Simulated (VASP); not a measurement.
A run of VASP 6.6.1:

INCAR

```
SYSTEM = Ho3N
ALGO     = Normal         ! electronic algorithm
EDIFF    = 1E-7           ! SCF threshold, eV
EDIFFG   = -0.08          ! ionic threshold
ENCUT    = 600            ! plane-wave cutoff, eV
GGA      = PE             ! functional
GGA_COMPAT= .False.      
IBRION   = 2              ! ionic algorithm
ISIF     = 3              ! what is computed and relaxed
ISMEAR   = 0              ! smearing method
LASPH    = .True.         ! aspherical terms in the spheres
LCHARG   = .False.        ! write CHGCAR
LMAXMIX  = 6              ! l up to which the mixer works
LREAL    = .False.        ! projectors in reciprocal space
LWAVE    = .False.        ! write WAVECAR
NELM     = 200            ! most SCF steps
NELMIN   = 4            
NSW      = 36             ! ionic steps
PREC     = Accurate       ! precision mode
SIGMA    = 0.2            ! smearing width, eV
```

The input KPOINTS:

```
k-points
0
Gamma
  5 5 4
  0 0 0
```

Contents of POSCAR:

```
Ho3N
1.0
    2.0452534100     -4.4781794700      0.0000000000
    2.0452534100      4.4781794700      0.0000000000
    0.0000000000      0.0000000000      4.5821027900
Ho N
3 1
Direct
    0.7677057800      0.2322942200      0.5000000000
    0.2322942200      0.7677057800      0.5000000000
    0.5000000000      0.5000000000      0.5000000000
    0.5000000000      0.5000000000      0.0000000000
```

Potentials or basis: VASP PAW PBE potentials, release 64 (Ho_3, N), 4f in core.

Launch:

```console
$ cat potpaw_PBE.64/Ho_3/POTCAR potpaw_PBE.64/N/POTCAR > POTCAR
$ mpirun -np 1 vasp_std > vasp.out
```

Hardware: 1 thread of Intel(R) Xeon(R) Platinum 8488C (Sapphire Rapids), on a shared host.

Q: Estimate the wall time of this run.

A: Wall time 12 min on 1 thread of Intel(R) Xeon(R) Platinum 8488C (Sapphire Rapids), on a shared host, peak memory 0.27 GiB. Counts: scf iterations 231, k points 27, ion steps 15.
